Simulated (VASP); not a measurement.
# Ga (Cmce) in VASP: further runs, part 2 of 2

VASP 6.6.1. The steps go on from the part before.

**3. Single point, PBE (19.08 Å³/atom)**

This run uses another cell than the first one, of 19.08 Å³/atom.

File INCAR:

```
SYSTEM = Ga
  PREC = Accurate
  ENCUT = 520
  EDIFF = 1E-7
  ISMEAR = -1
  SIGMA = 0.05
  LREAL = .False.
  LASPH = .True.
  NELM = 80
  ALGO = Normal
  ISIF = 2
  LWAVE = .False.
  LCHARG = .True.
  GGA = PE
  LELF = .True.
  LVHAR = .True.
  NBANDS = 34
```

File KPOINTS:

```
regular mesh
0
Gamma
  9 9 8
  0 0 0
```

File POSCAR:

```
Ga
1.0
    2.2402129667     -3.7967455357      0.0000000000
    2.2402129667      3.7967455357      0.0000000000
    0.0000000000      0.0000000000      4.4863856638
Ga
4
Direct
    0.1525000000      0.8475000000      0.0785000000
    0.6525000000      0.3475000000      0.4215000000
    0.8475000000      0.1525000000      0.9215000000
    0.3475000000      0.6525000000      0.5785000000
```

Potentials or basis: VASP PAW PBE potentials, release 64 (Ga_d).

Run with:

```
$ cat potpaw_PBE.64/Ga_d/POTCAR > POTCAR
$ mpirun -np 1 vasp_std > vasp.out
```

OUTCAR:

```text
SYSTEM = Ga
   PREC = Accurate
   ENCUT = 520
   EDIFF = 1E-7
   ISMEAR = -1
   LREAL = .False.
   LASPH = .True.
   NELM = 80
   ISIF = 2
   GGA = PE

 ion  position               nearest neighbor table
   1  0.153  0.847  0.078-   3 2.42   4 2.69   4 2.69   2 2.72   2 2.72   3 2.78   3 2.78
   2  0.653  0.347  0.422-   4 2.42   3 2.69   3 2.69   1 2.72   1 2.72   4 2.78   4 2.78
   3  0.847  0.153  0.922-   1 2.42   2 2.69   2 2.69   4 2.72   4 2.72   1 2.78   1 2.78
   4  0.347  0.653  0.578-   2 2.42   1 2.69   1 2.69   3 2.72   3 2.72   2 2.78   2 2.78

  LATTYP: Found a base centered orthorhombic cell.
 ALAT       =     4.4804259334
 B/A-ratio  =     1.6948145521
 C/A-ratio  =     1.0013301705

  Lattice vectors:

 A1 = (   2.2402129667,  -3.7967455357,   0.0000000000)
 A2 = (   2.2402129667,   3.7967455357,   0.0000000000)
 A3 = (   0.0000000000,   0.0000000000,   4.4863856638)

Analysis of symmetry for initial positions (statically):
=====================================================================
 Subroutine PRICEL returns:
 Original cell was already a primitive cell.

 Routine SETGRP: Setting up the symmetry group for a
 base centered orthorhombic supercell.

 Subroutine GETGRP returns: Found  8 space group operations
 (whereof  4 operations were pure point group operations)
 out of a pool of  8 trial point group operations.

The static configuration has the point symmetry C_2h.
 The point group associated with its full space group is D_2h.

Analysis of symmetry for dynamics (positions and initial velocities):
=====================================================================
 Subroutine PRICEL returns:
 Original cell was already a primitive cell.

 Routine SETGRP: Setting up the symmetry group for a
 base centered orthorhombic supercell.

 Subroutine GETGRP returns: Found  8 space group operations
 (whereof  4 operations were pure point group operations)
 out of a pool of  8 trial point group operations.

The dynamic configuration has the point symmetry C_2h.
 The point group associated with its full space group is D_2h.

 Subroutine INISYM returns: Found  8 space group operations
 (whereof  4 operations are pure point group operations),
 and found     1 'primitive' translations

----------------------------------------------------------------------------------------

                                     Primitive cell

  volume of cell :      76.3181

  direct lattice vectors                    reciprocal lattice vectors
     2.240212967 -3.796745536  0.000000000     0.223193066 -0.131691733  0.000000000
     2.240212967  3.796745536  0.000000000     0.223193066  0.131691733  0.000000000
     0.000000000  0.000000000  4.486385664     0.000000000  0.000000000  0.222896575

  length of vectors
     4.408381880  4.408381880  4.486385664     0.259148330  0.259148330  0.222896575

  position of ions in fractional coordinates (direct lattice)
     0.152500000  0.847500000  0.078500000
     0.652500000  0.347500000  0.421500000
     0.847500000  0.152500000  0.921500000
     0.347500000  0.652500000  0.578500000

  ion indices of the primitive-cell ions
   primitive index   ion index
                 1           1
                 2           2
                 3           3
[... 24 lines left out ...]
 ===========================================

 Found    125 irreducible k-points:

 Following reciprocal coordinates:
            Coordinates               Weight
  0.000000  0.000000  0.000000      1.000000
  0.111111  0.000000  0.000000      4.000000
  0.222222 -0.000000  0.000000      4.000000
  0.333333  0.000000  0.000000      4.000000
  0.444444 -0.000000  0.000000      4.000000
  0.111111  0.111111  0.000000      2.000000
[... 16 lines left out ...]
 -0.333333  0.333333  0.000000      2.000000
  0.444444  0.444444  0.000000      2.000000
 [... further k-points ...]
   k-points           NKPTS =    125   k-points in BZ     NKDIM =    125   number of bands    NBANDS=     34
   number of dos      NEDOS =    301   number of ions     NIONS =      4
   total plane-waves  NPLWV =  46656
   dimension x,y,z NGX =    36 NGY =   36 NGZ =   36
   dimension x,y,z NGXF=    72 NGYF=   72 NGZF=   72
   ions per type =               4
   NGX,Y,Z   is equivalent  to a cutoff of  13.58, 13.58, 13.34 a.u.
   NGXF,Y,Z  is equivalent  to a cutoff of  27.15, 27.15, 26.68 a.u.
 SYSTEM =  Ga
   PREC   = accura    normal or accurate (medium, high low for compatibility)
   ISTART =      0    job   : 0-new  1-cont  2-samecut
   ICHARG =      2    charge: 1-file 2-atom 10-const
   ISPIN  =      1    spin polarized calculation?
   LNONCOLLINEAR =      F non collinear calculations
   LSORBIT =      F    spin-orbit coupling
   LASPH  =      T    aspherical Exc in radial PAW
   ENCUT  =  520.0 eV  38.22 Ry    6.18 a.u.   8.20  8.20  8.34*2*pi/ulx,y,z
   NELM   =     80;   NELMIN=  2; NELMDL= -5     # of ELM steps
   EDIFF  = 0.1E-06   stopping-criterion for ELM
   LREAL  =      F    real-space projection
   EDIFFG = 0.1E-05   stopping-criterion for IOM
   NSW    =      0    number of steps for IOM
   IBRION =     -1    ionic relax: 0-MD 1-quasi-New 2-CG
   NFREE  =      0    steps in history (QN), initial steepest desc. (CG)
   ISIF   =      2    stress and relaxation
   ISYM   =      2    0-nonsym 1-usesym 2-fastsym
   POTIM  = 0.5000    time-step for ionic-motion
   TEBEG  =    0.0;   TEEND  =   0.0 temperature during run
   PSTRESS=    0.0 pullay stress
   NELECT =      52.0000    total number of electrons
   NUPDOWN=      -1.0000    fix difference up-down
   EMIN   =  10.00;   EMAX   =-10.00  energy-range for DOS
   EFERMI =   0.00;   METHOD = LEGACY
   ISMEAR =    -1;   SIGMA  =   0.05  broadening in eV -4-tet -1-fermi 0-gaus
   EFERMI_NEDOS =   21; number of points for ismear=-14 and -15
   IALGO  =     38    algorithm
   IMIX   =      4    mixing-type and parameters
     AMIX     =   0.40;   BMIX     =  1.00
     AMIX_MAG =   1.60;   BMIX_MAG =  1.00
  volume/ion in A,a.u.               =      19.08       128.75
  Fermi-wavevector in a.u.,A,eV,Ry     =   1.440567  2.722277 28.235265  2.075233
  Thomas-Fermi vector in A             =   2.559297
   LORBIT       =      0    0 simple, 1 ext, 2 COOP (PROOUT), +10 PAW based schemes
   GGA     = PE    functional components
   LHFCALC =     F    Hartree Fock is set to
   AEXX    =    0.0000 exact exchange contribution
   IVDW    =     0    specifies the selected vdW correction
   LEPSILON=     F    determine dielectric tensor
   LRPA    =     F    only Hartree local field effects (RPA)
 non-spin polarized calculation
  energy-cutoff  :      520.00
  volume of cell :       76.32
 maximum number of plane-waves:      2076
 NGX is ok and might be reduce to    36

 number of electron      52.0000020 magnetization

 Free energy of the ion-electron system (eV)
  ---------------------------------------------------
  ext. energy  EPLUGINS =         0.00000000
  ---------------------------------------------------
  free energy    TOTEN  =       -11.54393510 eV

  energy without entropy =      -11.53597705  energy(sigma->0) =      -11.53995607

 E-fermi :   5.2744     XC(G=0): -10.7837

 val. band max:        5.2702538397   @ k =  -0.4444   0.2222   0.0000
 cond. band min:       5.3104283966   @ k =   0.0000   0.0000   0.5000
 fundamental gap:      0.0401745569
 Fermi energy:         5.2743547436

 k-point     1 :       0.0000    0.0000    0.0000
  band No.  band energies     occupation
      1      -9.9257      2.00000
      2      -9.9170      2.00000
      3      -9.9158      2.00000
      4      -9.8889      2.00000
      5      -9.8337      2.00000
      6      -9.8023      2.00000
[... 877 lines left out ...]
     33      12.1176      0.00000
     34      13.2573      0.00000

 [... further k-points ...]

------------------------ aborting loop because EDIFF is reached ----------------------------------------

  FORCE on cell =-STRESS in cart. coord.  units (eV):
  Direction    XX          YY          ZZ          XY          YZ          ZX
  --------------------------------------------------------------------------------------
  -------------------------------------------------------------------------------------
  Total        1.3239122      2.6542928      1.3494191      0.0000000      0.0000000      0.0000000
  in kB       27.7934447     55.7226822     28.3289221      0.0000000      0.0000000      0.0000000
  external PRESSURE =      37.2816830 kB  Pullay stress =       0.0000000 kB

 VOLUME and BASIS-vectors are now :
 -----------------------------------------------------------------------------
  energy-cutoff  :      520.00
  volume of cell :       76.32
      direct lattice vectors                 reciprocal lattice vectors
     2.240212967 -3.796745536  0.000000000     0.223193066 -0.131691733  0.000000000
     2.240212967  3.796745536  0.000000000     0.223193066  0.131691733  0.000000000
     0.000000000  0.000000000  4.486385664     0.000000000  0.000000000  0.222896575

 POSITION                                       TOTAL-FORCE (eV/Angst)
 -----------------------------------------------------------------------------------
      2.24021      2.63874      0.35218         0.000000     -0.430662      0.123646
      2.24021     -1.15801      1.89101         0.000000     -0.430662     -0.123646
      2.24021     -2.63874      4.13420         0.000000      0.430662     -0.123646
      2.24021      1.15801      2.59537         0.000000      0.430662      0.123646
 -----------------------------------------------------------------------------------
    total drift:                                0.000000      0.000000     -0.000000

  FREE ENERGIE OF THE ION-ELECTRON SYSTEM (eV)
  ---------------------------------------------------
  free  energy   TOTEN  =       -11.5439350970 eV

  energy  without entropy=      -11.5359770460  energy(sigma->0) =      -11.53995607
```

stdout:

```text
POSCAR found type information on POSCAR Ga
 POSCAR found :  1 types and       4 ions
 scaLAPACK will be used
 LDA part: xc-table for (Slater+PW92), standard interpolation
 POSCAR, INCAR and KPOINTS ok, starting setup
 FFT: planning ... GRIDC
 FFT: planning ... GRID_SOFT
 FFT: planning ... GRID
 WAVECAR not read
 entering main loop
```

Wall time 2.5 min (1 thread of Intel Xeon 6975P-C (Granite Rapids), shared host); peak memory 0.36 GiB.

Results:

```
Free energy            : -11.5439 eV
Pressure               : 3.7 GPa
Largest force          : 0.448 eV/Å
Band gap on the k mesh : zero (bands 26 and 27 overlap by 1.27 eV)
```

Forces on the atoms (eV/Å):
```
Ga   0.000 -0.431  0.124
Ga   0.000 -0.431 -0.124
Ga   0.000  0.431 -0.124
Ga   0.000  0.431  0.124
```

Stress tensor (GPa, compression positive):
```
2.78 0.00 0.00
0.00 5.57 0.00
0.00 0.00 2.83
```

Levels at points of the mesh, in eV from the Fermi level:
| k point | band 23 | band 24 | band 25 | band 26 | band 27 | band 28 | band 29 | band 30 |
| --- | --- | --- | --- | --- | --- | --- | --- | --- |
| (0.00, 0.00, 0.00) | -3.72 | -1.62 | -1.62 | -0.91 | 0.91 | 0.95 | 1.01 | 5.24 |
| (0.00, 0.00, 0.50) | -0.13 | -0.13 | 0.04 | 0.04 | 0.11 | 0.11 | 2.19 | 2.19 |

Caveat: the cell stands under pressure.

The gap in the log of VASP goes by the Fermi energy; the results here count the filled bands.